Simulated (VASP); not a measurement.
# As in VASP: single point with PBE+D3(BJ)

Aim: the single point of As with PBE+D3(BJ).

All numbers are computed with VASP 6.6.1; they aren't measurements. Logs are shortened: lines on timing, memory, paths and dates and some standing lists are left out, and cuts for length are marked.

## (1) The cell of the first run

The cell holds a slab with vacuum, 4 atoms: a = 3.572 Å, b = 3.572 Å, c = 20.295 Å, α = 90.00°, β = 90.00°, γ = 120.00°.

## (2) Single point, PBE+D3(BJ) (layers slid over each other, then relaxed in part)

File INCAR:

```
ALGO = Normal ; DIPOL = 0.5 0.5 0.377
EDIFF = 1E-6 ; ENCUT = 520
GGA = PE ; IDIPOL = 3
ISIF = 2 ; ISMEAR = 0
IVDW = 12 ; LASPH = T
LCHARG = F ; LDIPOL = T
LREAL = F ; LWAVE = F
NBANDS = 18 ; NELM = 60
PREC = Accurate ; SIGMA = 0.05
```

File KPOINTS:

```
k-points
0
Gamma
  9 9 1
```

File POSCAR:

```
As
1.0
    3.5716242768      0.0000000000      0.0000000000
   -1.7858121384      3.0931173565      0.0000000000
    0.0000000000      0.0000000000     20.2951239260
As
4
Direct
    0.3333333334      0.6666666667      0.2217281361
    0.6666666667      0.3333333333      0.2905597859
    0.8333333334      0.6666666667      0.4624383976
    0.5000000000      1.0000000000      0.5312828581
```

Potentials or basis: VASP PAW PBE potentials, release 64 (As).

Command:

```bash
> cat potpaw_PBE.64/As/POTCAR > POTCAR
> mpirun -np 1 vasp_std > vasp.out
```

OUTCAR:

```text
EDIFF = 1E-6
   ENCUT = 520
   GGA = PE
   ISIF = 2
   ISMEAR = 0
   IVDW = 12
   LASPH = T
   LREAL = F
   NELM = 60
   PREC = Accurate
 IVDW          = 12

 ion  position               nearest neighbor table
   1  0.333  0.667  0.222-   2 2.49   2 2.49   2 2.49
   2  0.667  0.333  0.291-   1 2.49   1 2.49   1 2.49
   3  0.833  0.667  0.462-   4 2.49   4 2.49   4 2.49
   4  0.500  0.000  0.531-   3 2.49   3 2.49   3 2.49

  LATTYP: Found a hexagonal cell.
 ALAT       =     3.5716242768
 C/A-ratio  =     5.6823233221

  Lattice vectors:

 A1 = (   3.5716242768,   0.0000000000,   0.0000000000)
 A2 = (  -1.7858121384,   3.0931173565,   0.0000000000)
 A3 = (   0.0000000000,   0.0000000000,  20.2951239260)

Analysis of symmetry for initial positions (statically):
=====================================================================
 Subroutine PRICEL returns:
 Original cell was already a primitive cell.

 Routine SETGRP: Setting up the symmetry group for a
 hexagonal supercell.

 Subroutine GETGRP returns: Found  2 space group operations
 (whereof  2 operations were pure point group operations)
 out of a pool of 24 trial point group operations.

The static configuration has the point symmetry C_1h.

Analysis of symmetry for dynamics (positions and initial velocities):
=====================================================================
 Subroutine PRICEL returns:
 Original cell was already a primitive cell.

 Routine SETGRP: Setting up the symmetry group for a
 hexagonal supercell.

 Subroutine GETGRP returns: Found  2 space group operations
 (whereof  2 operations were pure point group operations)
 out of a pool of 24 trial point group operations.

The dynamic configuration has the point symmetry C_1h.

 Subroutine INISYM returns: Found  2 space group operations
 (whereof  2 operations are pure point group operations),
 and found     1 'primitive' translations

----------------------------------------------------------------------------------------

                                     Primitive cell

  volume of cell :     224.2094

  direct lattice vectors                    reciprocal lattice vectors
     3.571624277  0.000000000  0.000000000     0.279984658  0.161649217  0.000000000
    -1.785812138  3.093117357  0.000000000     0.000000000  0.323298435  0.000000000
     0.000000000  0.000000000 20.295123926     0.000000000  0.000000000  0.049272919

  length of vectors
     3.571624277  3.571624277 20.295123926     0.323298435  0.323298435  0.049272919

  position of ions in fractional coordinates (direct lattice)
     0.333333333  0.666666667  0.221728136
     0.666666667  0.333333333  0.290559786
     0.833333333  0.666666667  0.462438398
     0.500000000  0.000000000  0.531282858

  ion indices of the primitive-cell ions
   primitive index   ion index
                 1           1
                 2           2
                 3           3
                 4           4

----------------------------------------------------------------------------------------

 KPOINTS: k-points

Automatic generation of k-mesh.
 Grid dimensions read from file:
 generate k-points for:    9    9    1

 Generating k-lattice:

  Cartesian coordinates                     Fractional coordinates (reciprocal lattice)
     0.031109406  0.017961024  0.000000000     0.111111111  0.000000000  0.000000000
     0.000000000  0.035922048  0.000000000     0.000000000  0.111111111  0.000000000
     0.000000000  0.000000000  0.049272919     0.000000000  0.000000000  1.000000000

  Length of vectors
     0.035922048  0.035922048  0.049272919

  Shift w.r.t. Gamma in fractional coordinates (k-lattice)
     0.000000000  0.000000000  0.000000000

 Subroutine IBZKPT returns following result:
 ===========================================

 Found     25 irreducible k-points:

 Following reciprocal coordinates:
            Coordinates               Weight
  0.000000  0.000000  0.000000      1.000000
  0.111111  0.000000  0.000000      4.000000
  0.000000  0.111111  0.000000      2.000000
  0.222222 -0.000000  0.000000      4.000000
  0.000000  0.222222  0.000000      2.000000
  0.333333  0.000000  0.000000      4.000000
[... 16 lines left out ...]
 -0.222222 -0.444444  0.000000      4.000000
  0.444444  0.333333  0.000000      4.000000
   k-points           NKPTS =     25   k-points in BZ     NKDIM =     25   number of bands    NBANDS=     18
   number of dos      NEDOS =    301   number of ions     NIONS =      4
   total plane-waves  NPLWV = 125440
   dimension x,y,z NGX =    28 NGY =   28 NGZ =  160
   dimension x,y,z NGXF=    56 NGYF=   56 NGZF=  320
   ions per type =               4
   NGX,Y,Z   is equivalent  to a cutoff of  13.03, 13.03, 13.11 a.u.
   NGXF,Y,Z  is equivalent  to a cutoff of  26.07, 26.07, 26.21 a.u.
 SYSTEM =  unknown system
   PREC   = accura    normal or accurate (medium, high low for compatibility)
   ISTART =      0    job   : 0-new  1-cont  2-samecut
   ICHARG =      2    charge: 1-file 2-atom 10-const
   ISPIN  =      1    spin polarized calculation?
   LNONCOLLINEAR =      F non collinear calculations
   LSORBIT =      F    spin-orbit coupling
   LASPH  =      T    aspherical Exc in radial PAW
   ENCUT  =  520.0 eV  38.22 Ry    6.18 a.u.   6.64  6.64 37.74*2*pi/ulx,y,z
   NELM   =     60;   NELMIN=  2; NELMDL= -5     # of ELM steps
   EDIFF  = 0.1E-05   stopping-criterion for ELM
   LREAL  =      F    real-space projection
   EDIFFG = 0.1E-04   stopping-criterion for IOM
   NSW    =      0    number of steps for IOM
   IBRION =     -1    ionic relax: 0-MD 1-quasi-New 2-CG
   NFREE  =      0    steps in history (QN), initial steepest desc. (CG)
   ISIF   =      2    stress and relaxation
   ISYM   =      2    0-nonsym 1-usesym 2-fastsym
   POTIM  = 0.5000    time-step for ionic-motion
   TEBEG  =    0.0;   TEEND  =   0.0 temperature during run
   PSTRESS=    0.0 pullay stress
   NELECT =      20.0000    total number of electrons
   NUPDOWN=      -1.0000    fix difference up-down
   EMIN   =  10.00;   EMAX   =-10.00  energy-range for DOS
   EFERMI =   0.00;   METHOD = LEGACY
   ISMEAR =     0;   SIGMA  =   0.05  broadening in eV -4-tet -1-fermi 0-gaus
   EFERMI_NEDOS =   21; number of points for ismear=-14 and -15
   IALGO  =     38    algorithm
   IMIX   =      4    mixing-type and parameters
     AMIX     =   0.40;   BMIX     =  1.00
     AMIX_MAG =   1.60;   BMIX_MAG =  1.00
  volume/ion in A,a.u.               =      56.05       378.26
  Fermi-wavevector in a.u.,A,eV,Ry     =   0.731476  1.382290  7.279898  0.535057
  Thomas-Fermi vector in A             =   1.823703
   LORBIT       =      0    0 simple, 1 ext, 2 COOP (PROOUT), +10 PAW based schemes
   GGA     = PE    functional components
   LHFCALC =     F    Hartree Fock is set to
   AEXX    =    0.0000 exact exchange contribution
   IVDW    =    12    specifies the selected vdW correction
   LEPSILON=     F    determine dielectric tensor
   LRPA    =     F    only Hartree local field effects (RPA)
 non-spin polarized calculation
 Gauss-broadening in eV      SIGMA  =   0.05
  energy-cutoff  :      520.00
  volume of cell :      224.21
 maximum number of plane-waves:      6099
   NGX = 13   NGY = 13   NGZ = 75

 number of electron      20.0000002 magnetization

 dipolmoment           0.000000      0.000000     -0.001056 electrons x Angstroem

 Free energy of the ion-electron system (eV)
  ---------------------------------------------------
  ext. energy  EPLUGINS =         0.00000000
  ---------------------------------------------------
  free energy    TOTEN  =       -18.61051746 eV

  energy without entropy =      -18.61051746  energy(sigma->0) =      -18.61051746

 E-fermi :  -1.0805     XC(G=0):  -4.6936

 val. band max:       -1.3597216258   @ k =  -0.2222   0.1111   0.0000
 cond. band min:      -0.2868004876   @ k =   0.3333   0.0000   0.0000
 fundamental gap:      1.0729211383
 Fermi energy:        -1.0805482168

 k-point     1 :       0.0000    0.0000    0.0000
  band No.  band energies     occupation
      1     -15.2479      2.00000
      2     -15.1771      2.00000
      3      -9.0887      2.00000
      4      -8.5825      2.00000
      5      -2.8569      2.00000
      6      -1.5563      2.00000
[... 10 lines left out ...]
     17       3.2627      0.00000
     18       3.5536      0.00000

 k-point     2 :       0.1111    0.0000    0.0000
  band No.  band energies     occupation
      1     -15.0801      2.00000
      2     -15.0091      2.00000
      3      -9.0439      2.00000
      4      -8.5686      2.00000
      5      -3.0776      2.00000
      6      -2.8692      2.00000
[... 10 lines left out ...]
     17       3.4875      0.00000
     18       3.7661      0.00000

 k-point     3 :       0.0000    0.1111    0.0000
  band No.  band energies     occupation
      1     -15.0799      2.00000
      2     -15.0093      2.00000
      3      -9.0419      2.00000
      4      -8.5706      2.00000
      5      -3.0770      2.00000
      6      -2.8882      2.00000
[... 10 lines left out ...]
     17       3.4879      0.00000
     18       3.7669      0.00000

 k-point     4 :       0.2222   -0.0000    0.0000
  band No.  band energies     occupation
      1     -14.5857      2.00000
      2     -14.5146      2.00000
      3      -9.0577      2.00000
      4      -8.7010      2.00000
      5      -4.7354      2.00000
      6      -4.4620      2.00000
[... 375 lines left out ...]
      4     -10.7273      2.00000
      5      -5.6881      2.00000
      6      -5.6085      2.00000
[... 10 lines left out ...]
     17       5.7011      0.00000
     18       6.0848      0.00000

 k-point    23 :      -0.2222   -0.4444    0.0000
  band No.  band energies     occupation
      1     -12.4533      2.00000
      2     -12.3932      2.00000
      3     -10.8092      2.00000
      4     -10.7307      2.00000
      5      -5.6914      2.00000
      6      -5.6097      2.00000
[... 10 lines left out ...]
     17       5.7038      0.00000
     18       6.1675      0.00000

 k-point    24 :       0.4444    0.3333    0.0000
  band No.  band energies     occupation
      1     -12.4600      2.00000
      2     -12.3868      2.00000
      3     -10.8108      2.00000
      4     -10.7293      2.00000
      5      -5.6864      2.00000
      6      -5.6100      2.00000
[... 10 lines left out ...]
     17       5.7020      0.00000
     18       6.0306      0.00000

 [... further k-points ...]

------------------------ aborting loop because EDIFF is reached ----------------------------------------

 vacuum level on the upper side and lower side of the slab       (xc-potential included)        -0.225        -0.212

 Edisp (eV)   -1.05994

 E8    (eV) :    -0.4621

  FORCE on cell =-STRESS in cart. coord.  units (eV):
  Direction    XX          YY          ZZ          XY          YZ          ZX
  --------------------------------------------------------------------------------------
  -------------------------------------------------------------------------------------
  Total       0.17076     0.31528     0.23821     0.00000     0.33809     0.00000
  in kB       1.22025     2.25295     1.70221     0.00000     2.41594     0.00000
  external pressure =        1.73 kB  Pullay stress =        0.00 kB

 VOLUME and BASIS-vectors are now :
 -----------------------------------------------------------------------------
  energy-cutoff  :      520.00
  volume of cell :      224.21
      direct lattice vectors                 reciprocal lattice vectors
     3.571624277  0.000000000  0.000000000     0.279984658  0.161649217  0.000000000
    -1.785812138  3.093117357  0.000000000     0.000000000  0.323298435  0.000000000
     0.000000000  0.000000000 20.295123926     0.000000000  0.000000000  0.049272919

 POSITION                                       TOTAL-FORCE (eV/Angst)
 -----------------------------------------------------------------------------------
      0.00000      2.06208      4.50000         0.000000     -0.025637     -0.090769
      1.78581      1.03104      5.89695        -0.000000     -0.051868      0.091068
      1.78581      2.06208      9.38524        -0.000000      0.055002     -0.091355
      1.78581      0.00000     10.78245         0.000000      0.022502      0.091055
 -----------------------------------------------------------------------------------
    total drift:                               -0.000000      0.000036      0.000003

  FREE ENERGIE OF THE ION-ELECTRON SYSTEM (eV)
  ---------------------------------------------------
  free  energy   TOTEN  =       -19.6704550093 eV

  energy  without entropy=      -19.6704550093  energy(sigma->0) =      -19.67045501

 vacuum level on the upper side and lower side of the slab         3.635         3.652
```

It took 4.7 min on 1 thread of Intel Xeon 8259CL, shared host; peak memory 0.37 GiB.

Results:

```yaml
Free_energy: -19.6705 eV
Largest_force: 0.107 eV/Å
Band_gap_on_the_k_mesh: 1.07 eV (least direct gap 1.63 eV)
Dispersion_energy_per_atom: -0.265 eV
```

Forces in eV/Å, atoms in the order of the input:
```
As   0.000 -0.026 -0.091
As   0.000 -0.052  0.091
As   0.000  0.055 -0.091
As   0.000  0.023  0.091
```

Levels at points of the mesh, in eV from the valence-band top:
```csv
k point,band 8,band 9,band 10,band 11,band 12,band 13
"(0.00, 0.00, 0.00)",-0.17,-0.16,-0.11,1.74,2.26,3.31
```

Caveat: the cell differs from its parent crystal (layers slid over each other, then relaxed in part).
